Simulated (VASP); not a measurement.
Set up this calculation in VASP 6.6.1, as the native input.

```
Task                   : single point
Functional             : PBEsol
Potentials or basis    : VASP PAW PBE potentials, release 64 (Si, O)
Cutoff                 : 520 eV
k mesh                 : 2 × 2 × 2
Occupations            : fermi-dirac, width 0.05 eV
Spin                   : collinear spin, ferromagnetic start
Starting moments       : [0.0, 0.0, 0.0, 0.0, 0.0, 0.0, 0.0, 0.0, 0.0, 0.0, 0.0, 0.0, 0.0, 0.0, 0.0, 0.0, 1.0] μB
Dipole correction      : no
Further INCAR settings : LREAL = Auto; ALGO = Normal; EDIFF = 1e-06; NBANDS = 53
```

The structure of Si16O (a cell with a defect) lies in POSCAR:

```
Si16O
1.0
    0.0000000000      5.4300000000      5.4300000000
    5.4300000000      0.0000000000      5.4300000000
    5.4300000000      5.4300000000      0.0000000000
Si O
16 1
Direct
   -0.0420626151      0.0557458564     -0.0550460405
    0.1489226519      0.0855709024      0.0727900552
    0.1292817680     -0.0276795580      0.4215653775
    0.1355340700      0.1652946593      0.5813720074
   -0.0646777164      0.4946593002     -0.0257642726
    0.0533425414      0.6727716390      0.0762154696
   -0.0074953959      0.5391160221      0.4488950276
    0.1173388582      0.6111510129      0.6246316759
    0.5127808471     -0.0060589319     -0.0500552486
    0.6051933702      0.1672744015      0.1042357274
    0.5169705341      0.0117587477      0.4961049724
    0.7331307551      0.0835359116      0.5631860037
    0.4440331492      0.5439410681     -0.0261510129
    0.5800368324      0.6318784530      0.1325598527
    0.5846961326      0.4589871087      0.4908655617
    0.6580939227      0.6175782689      0.6452578269
    0.3488674033      0.4140423573      0.6278545120
```

The input as run:

INCAR

```
PREC = Accurate
ENCUT = 520
EDIFF = 1E-6
ISMEAR = -1
SIGMA = 0.05
LREAL = Auto
LASPH = T
NELM = 150
ALGO = Normal
ISIF = 2
LWAVE = F
LCHARG = T
ISPIN = 2
MAGMOM = 0 0 0 0 0 0 0 0 0 0 0 0 0 0 0 0 1
LORBIT = 11
GGA = PS
LELF = T
LVHAR = T
NBANDS = 53
```

KPOINTS

```
regular mesh
0
Gamma
  2 2 2
```

Potentials or basis: VASP PAW PBE potentials, release 64 (Si, O).

Launch:

```console
$ cat potpaw_PBE.64/Si/POTCAR potpaw_PBE.64/O/POTCAR > POTCAR
$ mpirun -np 1 vasp_std > vasp.out
```

Results of the run:

```json
{"Pressure": "0.6 GPa", "Largest force": "3.019 eV/Å", "Band gap on the k mesh": "0.14 eV", "Net moment": "0.00 μB per cell", "Valence electrons inside the program's atomic spheres": "Si 1.72, 1.68, 1.65, 1.67, 1.63, 1.73, 1.66, 1.64, 1.70, 1.74 (each value once); O 5.13"}
```

Caveat: the k points lie up to 0.50 Å⁻¹ apart; the atoms stand as in a frame of molecular dynamics; the PAW data sets were made with another functional, which shifts forces and pressure a little.

Wall time 4.5 min on 1 thread of Intel(R) Xeon(R) 6975P-C (Granite Rapids), with other jobs on the host, peak memory 0.71 GiB.
